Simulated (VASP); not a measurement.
Crystal: InCu.

```
In Cu
1.0
     4.17664    0.00000    0.00000
    -2.08832    3.61707    0.00000
     0.00000    0.00000    4.93565
In Cu
2 2
Direct
  0.33333 0.66667 0.25000
  0.66667 0.33333 0.75000
  0.00000 0.00000 0.50000
  0.00000 0.00000 0.00000
```

```yaml
Program: VASP 6.6.1
Task: relaxation of cell and atoms
Functional: LDA
Potentials_or_basis: VASP PAW LDA potentials, release 64 (In_d, Cu)
Cutoff: 600 eV
k_mesh: 6 × 6 × 5
Occupations: fermi-dirac, width 0.1 eV
Spin: no spin polarisation
```

At the start: pressure -4.4 GPa; volume 18.64 Å³/atom.

Where does the relaxation end?

Over 6 steps the energy falls by 15.6 meV/atom and the volume is 17.62 Å³/atom (-5.5 %); space group P6_3/mmc (No. 194, to 0.1 Å) before and after.

The path:
| step | energy change (eV) | largest force (eV/Å) | pressure (GPa) | volume (Å³) |
| --- | --- | --- | --- | --- |
| 1 | 0.0000 | 0.0000 | -4.40 | 74.56 |
| 2 | -0.0523 | 0.0000 | 1.95 | 69.17 |
| 3 | -0.0604 | 0.0000 | 0.07 | 70.50 |
| 4 | -0.0604 | 0.0000 | -0.05 | 70.58 |
| 5 | -0.0615 | 0.0000 | -0.05 | 70.55 |
| 6 | -0.0624 | 0.0000 | -0.04 | 70.46 |

Final structure:
```
In Cu
1.0
     4.07375    0.00000    0.00000
    -2.03687    3.52797    0.00000
     0.00000    0.00000    4.90261
In Cu
2 2
Cartesian
  0.0000 2.3520 1.2257
  2.0369 1.1760 3.6770
  0.0000 0.0000 2.4513
  4.0737 0.0000 0.0000
```

Time and hardware: the LDA cell relaxation behind this (4 atoms in its input) took 4.9 min of wall time on one MPI rank of Intel Xeon 8481C. Launch command: `mpirun -np 1 vasp_std > vasp.out`. The host was shared with other jobs.
